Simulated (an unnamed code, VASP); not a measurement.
One calculation of Ni, two programs

```
Ni
1.0
     1.38211   -4.38434    0.00000
     1.38211    4.38434    0.00000
     0.00000    0.00000    3.65779
Ni
4
Direct
  0.09800 0.90200 0.91000
  0.59800 0.40200 0.59000
  0.90200 0.09800 0.09000
  0.40200 0.59800 0.41000
```

Alike in both runs: task single point; functional PBEsol; k mesh 6 × 6 × 6; occupations gaussian, width 0.1 eV; collinear spin.

|  | VASP | unnamed code |
| --- | --- | --- |
| version | VASP 6.6.1 | unnamed code |
| potentials or method | VASP PAW PBE potentials, release 64 (Ni) | scalar-relativistic, plane waves, PAW |
| plane-wave cutoff (eV) | 600 | 420 |
| valence electrons in the cell | 40 | 72 |

|  | VASP | unnamed code | unnamed code less VASP |
| --- | --- | --- | --- |
| gap on the k mesh at the Fermi level (eV) | none | none | - |
| rms of the force components (eV/Å) | 6.951 | 7.406 | +0.4548 |
| net moment per atom (μB) | 0.71 | 0.71 | -0.001 |
| size of the moment on the site where the two differ most (μB) | 0.68 | 0.69 | +0.008 |

VASP's potentials were made for PBE, not for PBEsol. Site moments also hang on the region over which each program counts them. Atom by atom the forces differ by 0.460 eV/Å (rms over components). A gap of «none» marks a metal or a gap that the smearing closes. With one functional, cell and mesh, what is left measures potentials, basis and numerics. VASP's potentials hold 40 valence electrons a cell and the unnamed code's 72, so a difference there can come from the potentials and not from the codes.

The k mesh is coarse, so the values compare programs but aren't converged.
